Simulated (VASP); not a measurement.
Set up this calculation in VASP 6.6.1, as the native input.

```yaml
Task: single point
Functional: PBE
Potentials_or_basis: VASP PAW PBE potentials, release 64 (N, Al, V_sv)
Cutoff: 520 eV
k_mesh: 5 × 5 × 3
Occupations: gaussian, width 0.1 eV
Spin: no spin polarisation
Dipole_correction: no
Further_INCAR_settings: LREAL = Auto; ALGO = Normal; EDIFF = 1e-07; NBANDS = 66; ISYM = 0
```

The structure of Al4VN5 lies in POSCAR:

```
Al4VN5
1.0
    2.0326882318      2.0324790839      4.0603475925
   -2.0322759292     -2.0322946199      4.0600486467
    6.1954297039     -4.1626090327      2.0303244045
N Al V
10 8 2
Direct
    0.9501500975      0.7491425798      0.6011211562
    0.8458387027      0.2491449930      0.8097642756
    0.3421364891      0.7491585948      0.8171541928
    0.7511709255      0.7491490829      0.9990727876
    0.1491530859      0.7491409555      0.2031829584
    0.0544916193      0.2491336633      0.3924812331
    0.5582132540      0.7491450651      0.3851030026
    0.4501485198      0.2491456461      0.6011359557
    0.2507601133      0.2491656852      0.9999013686
    0.6495475810      0.2491415585      0.2023580913
    0.0913087965      0.4917906060      0.8041827616
    0.6060214100      0.0064487211      0.8041812574
    0.9976636051      0.9995069756      0.0033502086
    0.3998447343      0.9995165601      0.1988922819
    0.2943478383      0.4918049404      0.3980334203
    0.8090432083      0.0064487111      0.3980655009
    0.5005274329      0.4987253922      0.0033255056
    0.9027155350      0.4987343796      0.1988972941
    0.2315054359      0.9676313380      0.6011281166
    0.6688281274      0.5306740308      0.6011230155
```

The input as run:

INCAR

```
SYSTEM = Al4VN5
ALGO = Normal
EDIFF = 1E-7
ENCUT = 520
GGA = PE
ISIF = 2
ISMEAR = 0
ISYM = 0
LASPH = .True.
LCHARG = .False.
LREAL = Auto
LWAVE = .False.
NBANDS = 66
NELM = 100
PREC = Accurate
SIGMA = 0.1
```

KPOINTS

```
k-points
0
Gamma
  5 5 3
  0 0 0
```

Potentials or basis: VASP PAW PBE potentials, release 64 (N, Al, V_sv).

The run is started by

```console
$ cat potpaw_PBE.64/N/POTCAR potpaw_PBE.64/Al/POTCAR potpaw_PBE.64/V_sv/POTCAR > POTCAR
$ mpirun -np 1 vasp_std > vasp.out
```

It gave:

| Property | Result |
| --- | --- |
| Pressure | 0.0 GPa |
| Largest force | 0.080 eV/Å |
| Band gap on the k mesh | zero (bands 50 and 51 overlap by 1.04 eV) |

Caveat: the run has no spin polarisation.

It took 14 min on 1 thread of AMD EPYC 7R13 Processor (Zen 3), on a shared host, peak memory 0.44 GiB.
